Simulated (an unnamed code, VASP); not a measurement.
**FeS2 in VASP and in the unnamed code**

```
Fe S
1.0
     4.38916    0.00000    0.00000
     0.00000    5.35779    0.00000
     0.00000    0.00000    3.35448
Fe S
2 4
Direct
  0.00000 0.00000 0.00000
  0.50000 0.50000 0.50000
  0.20539 0.37525 0.00000
  0.29461 0.87525 0.50000
  0.79461 0.62475 0.00000
  0.70539 0.12475 0.50000
```

Alike in both runs: functional PBE; dispersion D3(BJ); k mesh 6 × 4 × 8; occupations gaussian, width 0.02 eV; no spin polarisation.

The unnamed code relaxed the structure, and its values are those at the end. VASP's run is a single point on that final structure, the one shown.

|  | VASP | unnamed code |
| --- | --- | --- |
| version | VASP 6.6.1 | unnamed code |
| potentials or method | VASP PAW PBE potentials, release 64 (Fe, S) | scalar-relativistic, plane waves, PAW |
| plane-wave cutoff (eV) | 600 | 420 |
| valence electrons in the cell | 40 | 56 |

|  | VASP | unnamed code | unnamed code less VASP |
| --- | --- | --- | --- |
| gap on the k mesh at the Fermi level (eV) | 0.96 | 0.98 | +0.021 |
| least direct gap on the mesh (eV) | 1.30 | 1.31 | +0.014 |
| pressure (GPa) | 0.1 | 0.0 | -0.15 |
| rms of the force components (eV/Å) | 0.034 | 0.001 | -0.0325 |

VASP's potentials hold 40 valence electrons a cell and the unnamed code's 56, so a difference there can come from the potentials and not from the codes.

How long it took:

- unnamed code: 22 s of wall time on 2 threads of an AMD EPYC 7B13 (Zen 3), started by `dft run input.yaml --threads 2 --pin off --max-ram 5120MiB --backend cpu --events-out ev --progress --plain --runs-dir out`.

Each run was timed once on a shared host, so it is rough. The unnamed code's time covers its whole relaxation, of 6 steps. The unnamed code was a development build. These times show the scale of the cost.
